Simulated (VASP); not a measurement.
Wanted: the native input for a VASP 6.6.1 run.

| Item | Value |
| --- | --- |
| Task | single point |
| Functional | r2SCAN |
| Potentials or basis | VASP PAW PBE potentials, release 64 (Os, Se) |
| Cutoff | 520 eV |
| k mesh | 10 × 10 × 10 |
| Occupations | gaussian, width 0.05 eV |
| Spin | collinear spin |
| Starting moments | [1.0, 0.0] μB |
| Dipole correction | no |
| Further INCAR settings | ALGO = Normal; EDIFF = 1e-06; NBANDS = 18 |

The system is OsSe.

```xyz
2
Lattice="0.0000 2.7546 2.7546 2.7546 0.0000 2.7546 2.7546 2.7546 0.0000" Properties=species:S:1:pos:R:3 pbc="T T T"
Os    0.0000    0.0000    0.0000
Se    1.3773    1.3773    1.3773
```

One way to write it, as run:

POSCAR

```
OsSe
1.0
    0.0000000000      2.7546421506      2.7546421506
    2.7546421506      0.0000000000      2.7546421506
    2.7546421506      2.7546421506      0.0000000000
Os Se
1 1
Direct
    0.0000000000      0.0000000000      0.0000000000
    0.2500000000      0.2500000000      0.2500000000
```

INCAR.step1

```
SYSTEM = OsSe
PREC     = Accurate       ! precision mode
ENCUT    = 520            ! plane-wave cutoff, eV
ISMEAR   = 0              ! smearing method
SIGMA    = 0.05           ! smearing width, eV
LREAL    = .False.        ! projectors in reciprocal space
LASPH    = .True.         ! aspherical terms in the spheres
NELM     = 150            ! most SCF steps
ISPIN    = 2              ! spin polarisation
MAGMOM   = 1 0            ! initial moments
LMAXMIX  = 4              ! l up to which the mixer works
NBANDS   = 18             ! bands
GGA      = PE             ! functional
ALGO     = Normal         ! electronic algorithm
EDIFF    = 1E-4           ! SCF threshold, eV
LWAVE    = .True.         ! write WAVECAR
LCHARG   = .False.        ! write CHGCAR
```

INCAR.step2

```
SYSTEM = OsSe
PREC     = Accurate       ! precision mode
ENCUT    = 520            ! plane-wave cutoff, eV
EDIFF    = 1E-6           ! SCF threshold, eV
ISMEAR   = 0              ! smearing method
SIGMA    = 0.05           ! smearing width, eV
LREAL    = .False.        ! projectors in reciprocal space
LASPH    = .True.         ! aspherical terms in the spheres
NELM     = 150            ! most SCF steps
ALGO     = Normal         ! electronic algorithm
ISIF     = 2              ! what is computed and relaxed
LWAVE    = .False.        ! write WAVECAR
LCHARG   = .True.         ! write CHGCAR
ISPIN    = 2              ! spin polarisation
MAGMOM   = 1 0            ! initial moments
LORBIT   = 11             ! projections on sites
LMAXMIX  = 4              ! l up to which the mixer works
METAGGA  = R2SCAN         ! meta-GGA
LMIXTAU  = .True.       
LELF     = .True.         ! ELF
LVHAR    = .True.       
NBANDS   = 18             ! bands
ISTART   = 1
```

KPOINTS

```
regular mesh
0
Gamma
  10 10 10
  0 0 0
```

Potentials or basis: VASP PAW PBE potentials, release 64 (Os, Se).

The run is started by

```bash
$ cat potpaw_PBE.64/Os/POTCAR potpaw_PBE.64/Se/POTCAR > POTCAR
$ cp INCAR.step1 INCAR
$ mpirun -np 1 vasp_std > vasp.out
$ cp INCAR.step2 INCAR
$ mpirun -np 1 vasp_std > vasp.out
```

It gave:

```json
{
  "Pressure": "-2.7 GPa",
  "Net moment": "0.14 μB per cell",
  "Site moments": "Os +0.13; Se -0.00 μB",
  "Valence electrons inside the program's atomic spheres": "Os 7.32; Se 3.96"
}
```

Caveat: a moment this small can come from the mesh or the smearing; the PAW data sets were made with another functional, which shifts forces and pressure a little.

It took 3.9 min on 1 thread of AMD EPYC 7R13 Processor (Zen 3), on a shared host, peak memory 0.2 GiB.
